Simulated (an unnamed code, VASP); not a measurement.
Na in VASP and in the unnamed code

File INCAR:

```
SYSTEM = Na
PREC = Accurate
ENCUT = 400
EDIFF = 1E-8
ISMEAR = -1
SIGMA = 0.03
LREAL = .False.
LASPH = .True.
NELM = 120
ALGO = Normal
ISIF = 2
LWAVE = .False.
LCHARG = .False.
GGA = PS
LEFG = .True.
NBANDS = 10
GGA_COMPAT = .False.
```

KPOINTS

```
Automatic mesh
0
Gamma
  11 11 11
  0 0 0
```

The input POSCAR:

```
Na
1.0
   -2.1386750000      2.1386750000      2.1175000000
    2.1386750000     -2.1386750000      2.1175000000
    2.1386750000      2.1386750000     -2.1175000000
Na
1
Direct
    0.0000000000      0.0000000000      0.0000000000
```

Input for the unnamed code:

```yaml
crystal:
  lattice:
    - [-2.138675, 2.138675, 2.1175]
    - [2.138675, -2.138675, 2.1175]
    - [2.138675, 2.138675, -2.1175]
  atoms:
    - { symbol: Na, position: [0.0, 0.0, 0.0] }
kpoints:
  mp_grid: { grid: [11, 11, 11] }
scf:
  occupations: { method: fermi_dirac, width: 0.03 }
hamiltonian:
  xc: pbesol
  pseudopotentials: { kind: paw }
output:
  forces: true
  stress: true
  eigenvalues: true
  efg: { contact_densities: true }
```

Change from the starting cell: equal xx and yy strain of +1 %, PAW files.

Alike in both runs: task electric field gradients; functional PBEsol; k mesh 11 × 11 × 11; occupations fermi-dirac, width 0.03 eV; no spin polarisation.

|  | VASP | unnamed code |
| --- | --- | --- |
| version | VASP 6.6.1 | unnamed code |
| potentials or method | VASP PAW PBE potentials, release 64 (Na_pv) | PAW with the unnamed code's default frozen-core files, scalar-relativistic |
| plane-wave cutoff (eV) | 400 | 420 |
| valence electrons in the cell | 7 | 9 |

```tsv
	VASP	unnamed code	unnamed code less VASP
pressure (GPa)	-0.7	-0.5	+0.20
```

VASP's potentials were made for PBE, not for PBEsol. With one functional, cell and mesh, what is left measures potentials, basis and numerics. VASP's potentials hold 7 valence electrons a cell and the unnamed code's 9, so a difference there can come from the potentials and not from the codes.

Cost of the runs:

|  | VASP | unnamed code |
| --- | --- | --- |
| wall time | not given | 2.2 s |
| run on | 1 core | 1 thread |
| processor | Intel Xeon 8481C | Intel Xeon Platinum 8375C (Ice Lake) |
| launch command | `mpirun -np 1 vasp_std > vasp.out` | `dft run input.yaml --threads 1 --pin off --max-ram 3072MiB --backend cpu --events-out ev --progress --plain --runs-dir out` |

Each time is that of a single run on a host shared with other jobs, which can slow it. A time includes anything else that the run computed. The unnamed code was a development build.
